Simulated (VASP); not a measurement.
# TbO (P-6m2) in VASP: single point with LDA+U

Aim: the single point of TbO with LDA+U.

Program: VASP 6.6.1. These are calculated values, not measurements. Logs are shortened: lines on timing, memory, paths and dates and some standing lists are left out, and cuts for length are marked.

## (1) The cell of the first run

It takes space group P-6m2 (No. 187, hexagonal). The conventional cell has a = 3.093 Å, b = 3.093 Å, c = 3.019 Å, α = 90.00°, β = 90.00°, γ = 120.00°. Within 3.1 Å of Tb (site symmetry -6m2) lie 6 O at 2.34 Å and 8 Tb at 3.02 to 3.09 Å. Within 3.1 Å of O (site symmetry -6m2) lie 6 Tb at 2.34 Å and 8 O at 3.02 to 3.09 Å.

## (2) Single point, LDA+U, collinear spin

The input, INCAR:

```
ALGO     = Normal         # electronic algorithm
EDIFF    = 1E-6           # SCF threshold, eV
ENCUT    = 600            # plane-wave cutoff, eV
GGA      = CA             # functional
GGA_COMPAT= False        
ISIF     = 2              # what is computed and relaxed
ISMEAR   = 0              # smearing method
ISPIN    = 2              # spin polarisation
LASPH    = True           # aspherical terms in the spheres
LCHARG   = False          # write CHGCAR
LDAU     = True           # DFT+U
LDAUJ    = 0 0          
LDAUL    = 3 -1           # shell
LDAUPRINT= 1            
LDAUTYPE = 2            
LDAUU    = 7 0            # U, eV
LMAXMIX  = 6              # l up to which the mixer works
LORBIT   = 11             # projections on sites
LREAL    = False          # projectors in reciprocal space
LWAVE    = False          # write WAVECAR
MAGMOM   = 5.9 -0.34      # initial moments
NBANDS   = 24             # bands
NELM     = 200            # most SCF steps
NUPDOWN  = 4.5            # fixed moment
PREC     = Accurate       # precision mode
SIGMA    = 0.05           # smearing width, eV
```

The input, KPOINTS:

```
k-points
0
Gamma
  7 7 6
```

The input, POSCAR:

```
TbO
1.0
    3.0933254600      0.0000000000      0.0000000000
   -1.5466627300      2.6788984300      0.0000000000
    0.0000000000      0.0000000000      3.0189323900
Tb O
1 1
Direct
    0.0000000000      0.0000000000      0.0000000000
    0.6666666667      0.3333333333      0.5000000000
```

Potentials or basis: VASP PAW PBE potentials, release 64 (Tb, O).

Command:

```sh
$ cat potpaw_PBE.64/Tb/POTCAR potpaw_PBE.64/O/POTCAR > POTCAR
$ mpirun -np 1 vasp_std > vasp.out
```

OUTCAR:

```text
EDIFF = 1E-6
   ENCUT = 600
   GGA = CA
   ISIF = 2
   ISMEAR = 0
   ISPIN = 2
   LASPH = True
   LORBIT = 11
   LREAL = False
   NELM = 200
   NUPDOWN = 4.5
   PREC = Accurate

 ion  position               nearest neighbor table
   1  0.000  0.000  0.000-   2 2.34   2 2.34   2 2.34   2 2.34   2 2.34   2 2.34
   2  0.667  0.333  0.500-   1 2.34   1 2.34   1 2.34   1 2.34   1 2.34   1 2.34

  LATTYP: Found a hexagonal cell.
 ALAT       =     3.0933254600
 C/A-ratio  =     0.9759504550

  Lattice vectors:

 A1 = (   3.0933254600,   0.0000000000,   0.0000000000)
 A2 = (  -1.5466627300,   2.6788984300,   0.0000000000)
 A3 = (   0.0000000000,   0.0000000000,   3.0189323900)

Analysis of symmetry for initial positions (statically):
=====================================================================
 Subroutine PRICEL returns:
 Original cell was already a primitive cell.

 Routine SETGRP: Setting up the symmetry group for a
 hexagonal supercell.

 Subroutine GETGRP returns: Found 12 space group operations
 (whereof 12 operations were pure point group operations)
 out of a pool of 24 trial point group operations.

The static configuration has the point symmetry D_3h.

Analysis of symmetry for dynamics (positions and initial velocities):
=====================================================================
 Subroutine PRICEL returns:
 Original cell was already a primitive cell.

 Routine SETGRP: Setting up the symmetry group for a
 hexagonal supercell.

 Subroutine GETGRP returns: Found 12 space group operations
 (whereof 12 operations were pure point group operations)
 out of a pool of 24 trial point group operations.

The dynamic configuration has the point symmetry D_3h.

Analysis of structural, dynamic, and magnetic symmetry:
=====================================================================
 Subroutine PRICEL returns:
 Original cell was already a primitive cell.

 Routine SETGRP: Setting up the symmetry group for a
 hexagonal supercell.

 Subroutine GETGRP returns: Found 12 space group operations
 (whereof 12 operations were pure point group operations)
 out of a pool of 24 trial point group operations.

The overall configuration has the point symmetry D_3h.

 Subroutine INISYM returns: Found 12 space group operations
 (whereof 12 operations are pure point group operations),
 and found     1 'primitive' translations

----------------------------------------------------------------------------------------

                                     Primitive cell

  volume of cell :      25.0170

  direct lattice vectors                    reciprocal lattice vectors
     3.093325460  0.000000000  0.000000000     0.323276685  0.186643881  0.000000000
    -1.546662730  2.678898430  0.000000000     0.000000000  0.373287762  0.000000000
     0.000000000  0.000000000  3.018932390     0.000000000  0.000000000  0.331242927

  length of vectors
[... 116 lines left out ...]
   LRPA    =     F    only Hartree local field effects (RPA)
 spin polarized calculation
 Gauss-broadening in eV      SIGMA  =   0.05
  energy-cutoff  :      600.00
  volume of cell :       25.02
 maximum number of plane-waves:       842
 NGX is ok and might be reduce to    28

atom =   1  type =  1  l = 3

 onsite density matrix

spin component  1

  0.9746  0.0000 -0.0000  0.0000 -0.0000  0.0000 -0.0000
  0.0000  0.9898  0.0000 -0.0000 -0.0000 -0.0000 -0.0000
 -0.0000  0.0000  0.9852 -0.0000 -0.0000  0.0000  0.0000
  0.0000 -0.0000 -0.0000  0.7284 -0.0000 -0.0000 -0.0000
 -0.0000 -0.0000 -0.0000 -0.0000  0.9852 -0.0000 -0.0000
  0.0000 -0.0000  0.0000 -0.0000 -0.0000  0.9898  0.0000
 -0.0000 -0.0000  0.0000 -0.0000 -0.0000  0.0000  0.9767

spin component  2

  0.0045  0.0000 -0.0000  0.0000 -0.0000  0.0000  0.0000
  0.0000  0.0084  0.0000 -0.0000 -0.0000 -0.0000 -0.0000
 -0.0000  0.0000  0.0059 -0.0000  0.0000  0.0000  0.0000
  0.0000 -0.0000 -0.0000  0.9623 -0.0000 -0.0000  0.0000
 -0.0000 -0.0000  0.0000 -0.0000  0.0059 -0.0000 -0.0000
  0.0000 -0.0000  0.0000 -0.0000 -0.0000  0.0084 -0.0000
  0.0000 -0.0000  0.0000  0.0000 -0.0000 -0.0000  0.9472

 occupancies and eigenvectors

  o =  0.0045  v =  0.0000  0.0000  0.0000  0.0000  0.0000  0.0000  0.0000  1.0000 -0.0000  0.0000 -0.0000  0.0000 -0.0000 -0.0000      0.0000  0.0000  0.0000  0.0000  0.0000  0.0000  0.0000  0.0000  0.0000  0.0000  0.0000  0.0000  0.0000  0.0000
  o =  0.0059  v =  0.0000  0.0000  0.0000  0.0000  0.0000  0.0000  0.0000 -0.0000 -0.0000  1.0000  0.0000 -0.0000 -0.0000 -0.0000      0.0000  0.0000  0.0000  0.0000  0.0000  0.0000  0.0000  0.0000  0.0000  0.0000  0.0000  0.0000  0.0000  0.0000
  o =  0.0059  v =  0.0000  0.0000  0.0000  0.0000  0.0000  0.0000  0.0000 -0.0000  0.0000  0.0000 -0.0000  1.0000 -0.0000  0.0000      0.0000  0.0000  0.0000  0.0000  0.0000  0.0000  0.0000  0.0000  0.0000  0.0000  0.0000  0.0000  0.0000  0.0000
  o =  0.0084  v =  0.0000  0.0000  0.0000  0.0000  0.0000  0.0000  0.0000  0.0000  0.6019  0.0000  0.0000 -0.0000  0.7985  0.0000      0.0000  0.0000  0.0000  0.0000  0.0000  0.0000  0.0000  0.0000  0.0000  0.0000  0.0000  0.0000  0.0000  0.0000
  o =  0.0084  v =  0.0000  0.0000  0.0000  0.0000  0.0000  0.0000  0.0000  0.0000 -0.7985 -0.0000  0.0000  0.0000  0.6019 -0.0000      0.0000  0.0000  0.0000  0.0000  0.0000  0.0000  0.0000  0.0000  0.0000  0.0000  0.0000  0.0000  0.0000  0.0000
  o =  0.7284  v =  0.0000  0.0000 -0.0000 -1.0000  0.0000 -0.0000 -0.0000  0.0000  0.0000  0.0000  0.0000  0.0000  0.0000  0.0000      0.0000  0.0000  0.0000  0.0000  0.0000  0.0000  0.0000  0.0000  0.0000  0.0000  0.0000  0.0000  0.0000  0.0000
  o =  0.9472  v =  0.0000  0.0000  0.0000  0.0000  0.0000  0.0000  0.0000 -0.0000  0.0000 -0.0000  0.0000  0.0000 -0.0000 -1.0000      0.0000  0.0000  0.0000  0.0000  0.0000  0.0000  0.0000  0.0000  0.0000  0.0000  0.0000  0.0000  0.0000  0.0000
  o =  0.9623  v =  0.0000  0.0000  0.0000  0.0000  0.0000  0.0000  0.0000  0.0000  0.0000  0.0000 -1.0000 -0.0000  0.0000 -0.0000      0.0000  0.0000  0.0000  0.0000  0.0000  0.0000  0.0000  0.0000  0.0000  0.0000  0.0000  0.0000  0.0000  0.0000
  o =  0.9746  v =  1.0000 -0.0000  0.0000 -0.0000  0.0000 -0.0000  0.0000  0.0000  0.0000  0.0000  0.0000  0.0000  0.0000  0.0000      0.0000  0.0000  0.0000  0.0000  0.0000  0.0000  0.0000  0.0000  0.0000  0.0000  0.0000  0.0000  0.0000  0.0000
  o =  0.9767  v = -0.0000 -0.0000 -0.0000 -0.0000  0.0000 -0.0000  1.0000  0.0000  0.0000  0.0000  0.0000  0.0000  0.0000  0.0000      0.0000  0.0000  0.0000  0.0000  0.0000  0.0000  0.0000  0.0000  0.0000  0.0000  0.0000  0.0000  0.0000  0.0000
  o =  0.9852  v = -0.0000 -0.0000  1.0000 -0.0000  0.0000 -0.0000  0.0000  0.0000  0.0000  0.0000  0.0000  0.0000  0.0000  0.0000      0.0000  0.0000  0.0000  0.0000  0.0000  0.0000  0.0000  0.0000  0.0000  0.0000  0.0000  0.0000  0.0000  0.0000
  o =  0.9852  v = -0.0000 -0.0000  0.0000 -0.0000 -1.0000  0.0000  0.0000  0.0000  0.0000  0.0000  0.0000  0.0000  0.0000  0.0000      0.0000  0.0000  0.0000  0.0000  0.0000  0.0000  0.0000  0.0000  0.0000  0.0000  0.0000  0.0000  0.0000  0.0000
  o =  0.9898  v = -0.0000  0.0985  0.0000  0.0000 -0.0000 -0.9951 -0.0000  0.0000  0.0000  0.0000  0.0000  0.0000  0.0000  0.0000      0.0000  0.0000  0.0000  0.0000  0.0000  0.0000  0.0000  0.0000  0.0000  0.0000  0.0000  0.0000  0.0000  0.0000
  o =  0.9898  v = -0.0000 -0.9951 -0.0000  0.0000  0.0000 -0.0985 -0.0000  0.0000  0.0000  0.0000  0.0000  0.0000  0.0000  0.0000      0.0000  0.0000  0.0000  0.0000  0.0000  0.0000  0.0000  0.0000  0.0000  0.0000  0.0000  0.0000  0.0000  0.0000

 number of electron      24.9999991 magnetization       4.4999989

 Free energy of the ion-electron system (eV)
  ---------------------------------------------------
  ext. energy  EPLUGINS =         0.00000000
  ---------------------------------------------------
  free energy    TOTEN  =       -17.69435601 eV

  energy without entropy =      -17.69061947  energy(sigma->0) =      -17.69248774

 E-fermi :   6.7681     XC(G=0): -13.0611

 val. band max:        6.6390148615   @ k =   0.1429   0.0000   0.1667
 cond. band min:       4.6546382855   @ k =   0.0000   0.0000   0.0000
 fundamental gap:     -1.9843765760
 Fermi energy:         4.5669452160

 spin component 1

 k-point     1 :       0.0000    0.0000    0.0000
  band No.  band energies     occupation
      1     -37.8945      1.00000
      2     -14.5993      1.00000
      3     -14.0685      1.00000
      4     -14.0685      1.00000
      5     -13.5676      1.00000
      6       0.9727      1.00000
[... 1289 lines left out ...]
     23      22.7898      0.00000
     24      26.0368      0.00000

 [... further k-points ...]

------------------------ aborting loop because EDIFF is reached ----------------------------------------

  FORCE on cell =-STRESS in cart. coord.  units (eV):
  Direction    XX          YY          ZZ          XY          YZ          ZX
  --------------------------------------------------------------------------------------
  -------------------------------------------------------------------------------------
  Total        4.2688149      4.2688149      2.9308063      0.0000000      0.0000000      0.0000000
  in kB      273.3900208    273.3900207    187.6992129      0.0000000      0.0000000      0.0000000
  external PRESSURE =     244.8264181 kB  Pullay stress =       0.0000000 kB

 VOLUME and BASIS-vectors are now :
 -----------------------------------------------------------------------------
  energy-cutoff  :      600.00
  volume of cell :       25.02
      direct lattice vectors                 reciprocal lattice vectors
     3.093325460  0.000000000  0.000000000     0.323276685  0.186643881  0.000000000
    -1.546662730  2.678898430  0.000000000     0.000000000  0.373287762  0.000000000
     0.000000000  0.000000000  3.018932390     0.000000000  0.000000000  0.331242927

 POSITION                                       TOTAL-FORCE (eV/Angst)
 -----------------------------------------------------------------------------------
      0.00000      0.00000      0.00000        -0.000000     -0.000000      0.000000
      1.54666      0.89297      1.50947         0.000000      0.000000      0.000000
 -----------------------------------------------------------------------------------
    total drift:                               -0.000000      0.000000      0.000000

  FREE ENERGIE OF THE ION-ELECTRON SYSTEM (eV)
  ---------------------------------------------------
  free  energy   TOTEN  =       -17.6943560053 eV

  energy  without entropy=      -17.6906194713  energy(sigma->0) =      -17.69248774

 total charge

# of ion       s       p       d       f       tot
--------------------------------------------------
    1        2.034   5.662   0.524   8.561  16.781
    2        1.545   3.492   0.000   0.000   5.037
--------------------------------------------------
tot          3.579   9.154   0.524   8.561  21.819

 magnetization (x)

# of ion       s       p       d       f       tot
--------------------------------------------------
    1       -0.005  -0.040  -0.093   4.683   4.546
    2       -0.004  -0.038   0.000   0.000  -0.043
--------------------------------------------------
tot         -0.010  -0.078  -0.093   4.683   4.503
```

It took 100 s on 1 thread of Intel Xeon (Emerald Rapids), shared host; peak memory 0.18 GiB.

What came out:

| Quantity | Value |
| --- | --- |
| Free energy | -17.6944 eV |
| Pressure | 24.5 GPa |
| Net moment | 4.50 μB per cell |
| Site moments | Tb +4.55; O -0.04 μB |
| Valence electrons inside the program's atomic spheres | Tb 16.78; O 5.04 |

Eigenvalues of the final occupation matrices:
```
    site  spin  trace                         eigenvalues
site 1 f     1   6.63  0.73 0.97 0.98 0.99 0.99 0.99 0.99
site 1 f     2   1.94  0.00 0.01 0.01 0.01 0.01 0.95 0.96
```

Caveat: the magnetic or orbital state may not be the lowest; the moment is held away from its start; the stress differs along the axes, from 19 to 27 GPa; the PAW data sets were made with another functional, which shifts forces and pressure a little; spin-orbit coupling is left out, which moves the levels of the heavy elements; the total moment is fixed, so each spin has its own Fermi level and the state may be an excited one.
